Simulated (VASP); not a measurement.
Set up this calculation in VASP 6.6.1, as the native input.

```
Task                   : single point
Functional             : PBE
Potentials or basis    : VASP PAW PBE potentials, release 64 (Si, O)
Cutoff                 : 520 eV
k mesh                 : 3 × 3 × 3
Occupations            : fermi-dirac, width 0.02 eV
Spin                   : no spin polarisation
Dipole correction      : no
Further INCAR settings : LREAL = Auto; ALGO = Normal; EDIFF = 1e-07; NBANDS = 120
```

The structure of SiO2 lies in POSCAR:

```
SiO2
1.0
    6.5265589159      3.9251151531      4.9453227949
   -6.5265589159      3.9251151531      4.9453227949
    0.0000000000     -7.8502303062      4.9453227949
Si O
12 24
Direct
    0.3435792889      0.1020647212      0.8635873026
    0.1041638924      0.8572969748      0.3382097114
    0.8917193911      0.3222807403      0.1053055433
    0.1427030252      0.8958361076      0.6617902886
    0.8979352788      0.6564207111      0.1364126974
    0.6777192597      0.1082806089      0.8946944567
    0.6564207111      0.8979352788      0.1364126974
    0.8958361076      0.1427030252      0.6617902886
    0.1082806089      0.6777192597      0.8946944567
    0.8572969748      0.1041638924      0.3382097114
    0.1020647212      0.3435792889      0.8635873026
    0.3222807403      0.8917193911      0.1053055433
    0.2977972595     -0.0326935320      0.7403354797
    0.0326935320      0.7022027405      0.2596645203
    0.7575752949      0.2424247051      0.0000000000
    0.7022027405      0.0326935320      0.2596645203
   -0.0326935320      0.2977972595      0.7403354797
    0.2424247051      0.7575752949      0.0000000000
    0.6741272051      0.9554215398      0.9760117847
    1.0227920893      1.0227920893      0.6554952889
    0.9554215398      0.6741272051      0.9760117847
   -0.0227920893     -0.0227920893      0.3445047111
    0.0445784602      0.3258727949      0.0239882153
    0.3258727949      0.0445784602      0.0239882153
    0.2357623173      0.9218723499      0.2498749456
    0.2418149242      0.2418149242      0.8408168391
    0.9218723499      0.2357623173      0.2498749456
    0.0781276501      0.7642376827      0.7501250544
    0.7642376827      0.0781276501      0.7501250544
    0.7581850758      0.7581850758      0.1591831609
    0.4878214947      0.8431549939      0.1526304823
    0.1568450061      0.5121785053      0.8473695177
    0.8287584704      0.1712415296      0.5000000000
    0.5121785053      0.1568450061      0.8473695177
    0.8431549939      0.4878214947      0.1526304823
    0.1712415296      0.8287584704      0.5000000000
```

This cell differs from its parent crystal: x stretched by -4 %, then relaxed in part.

One way to write it, as run:

INCAR

```
SYSTEM = SiO2
ALGO = Normal ; EDIFF = 1E-7
ENCUT = 520 ; GGA = PE
ISIF = 2 ; ISMEAR = -1
LASPH = .TRUE. ; LCHARG = .TRUE.
LELF = .TRUE. ; LREAL = Auto
LVHAR = .TRUE. ; LWAVE = .FALSE.
NBANDS = 120 ; NELM = 100
PREC = Accurate ; SIGMA = 0.02
```

KPOINTS

```
k-points
0
G
  3 3 3
  0 0 0
```

Potentials or basis: VASP PAW PBE potentials, release 64 (Si, O).

Command:

```sh
$ cat potpaw_PBE.64/Si/POTCAR potpaw_PBE.64/O/POTCAR > POTCAR
$ mpirun -np 1 vasp_std > vasp.out
```

It gave:

The pressure is 1.8 GPa. The largest force is 0.057 eV/Å and the band gap on the k mesh is 5.79 eV (least direct gap 5.88 eV).

Caveat: the cell differs from its parent crystal (x stretched by -4 %, then relaxed in part); an odd mesh through Γ misses points on the zone boundary, where band edges can lie.

It took 36 min on 1 thread of Oxide Virtual Turin-like Processor (shared host), peak memory 0.96 GiB.
